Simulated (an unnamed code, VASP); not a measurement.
## Two plane-wave programs on AlNi

```xyz
6
Lattice="2.8622 0.0000 0.0000 0.0000 2.8622 0.0000 0.0000 0.0000 22.1554" Properties=species:S:1:pos:R:3 pbc="T T T"
Ni    1.4311    1.4311    7.5000
Ni    1.4311    1.4311   10.3622
Ni    1.4311    1.4311   13.2243
Al    0.0000    0.0000    8.9311
Al    0.0000    0.0000   11.7932
Al    0.0000    0.0000   14.6554
```

Alike in both runs: task single point; functional PBEsol; k mesh 12 × 12 × 1; occupations gaussian, width 0.1 eV; no spin polarisation.

|  | VASP | unnamed code |
| --- | --- | --- |
| version | VASP 6.6.1 | unnamed code |
| potentials or method | VASP PAW PBE potentials, release 64 (Ni, Al) | scalar-relativistic, plane waves, PAW |
| plane-wave cutoff (eV) | 520 | 420 |
| valence electrons in the cell | 39 | 63 |

VASP gave:

- gap on the k mesh at the Fermi level (eV): none
- rms of the force components (eV/Å): 0.318

What did the unnamed code give for the same quantities?

gap on the k mesh at the Fermi level (eV): none; rms of the force components (eV/Å): 0.323.

VASP's potentials were made for PBE, not for PBEsol. A gap of «none» marks a metal or a gap that the smearing closes. VASP's potentials hold 39 valence electrons a cell and the unnamed code's 63, so a difference there can come from the potentials and not from the codes. The unnamed code's warnings: xc potential rough in thin density.

How long it took:

|  | VASP | unnamed code |
| --- | --- | --- |
| wall time | not given | 30 s |
| run on | 1 core | 1 thread |
| processor | Intel Xeon 8259CL | Arm Neoverse V2 |
| launch command | `mpirun -np 1 vasp_std > vasp.out` | `dft run input.yaml --threads 1 --pin off --max-ram 2560MiB --backend cpu --events-out ev --progress --plain --runs-dir out` |

Each run was timed once on a shared host, so it is rough. A time includes anything else that the run computed. The unnamed code was a development build. These times show the scale of the cost.
